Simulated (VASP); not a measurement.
InSb, 6 atoms in the cell. Symmetry: P6/mmm, No. 191, hexagonal system. Conventional cell: a = 6.741 Å, b = 6.741 Å, c = 5.439 Å, α = 90.00°, β = 90.00°, γ = 120.00°. In (site symmetry mmm) has 6 Sb at 3.34 to 3.37 Å and 4 In at 3.37 Å within 4.4 Å. Sb (site symmetry 6/mmm) has 6 In at 3.37 Å within 4.4 Å. Within 4.4 Å of Sb (site symmetry -6m2) lie 6 In at 3.34 Å and 3 Sb at 3.89 Å. 

- Program: VASP 6.6.1
- Task: relaxation of cell and atoms
- Functional: PBE
- Potentials or basis: VASP PAW PBE potentials, release 64 (In_d, Sb)
- Cutoff: 600 eV
- k mesh: 6 × 6 × 8
- Occupations: gaussian, width 0.1 eV
- Spin: no spin polarisation
- Dipole correction: no
- Further INCAR settings: ALGO = Normal; EDIFF = 1e-06; IBRION = 2; EDIFFG = -0.01; NSW = 100; ISIF = 3

Potentials or basis: VASP PAW PBE potentials, release 64 (In_d, Sb).

The run is started by

```bash
$ cat potpaw_PBE.64/In_d/POTCAR potpaw_PBE.64/Sb/POTCAR > POTCAR
$ mpirun -np 1 vasp_std > vasp.out
```

Hardware: 1 thread of Intel(R) Xeon(R) 6975P-C (Granite Rapids) (shared host).

Task: How long does it take, and how much memory?

Result: Wall time 21 min on 1 thread of Intel(R) Xeon(R) 6975P-C (Granite Rapids) (shared host), peak memory 0.54 GiB. Counts: scf iterations 74, k points 35, ion steps 9.
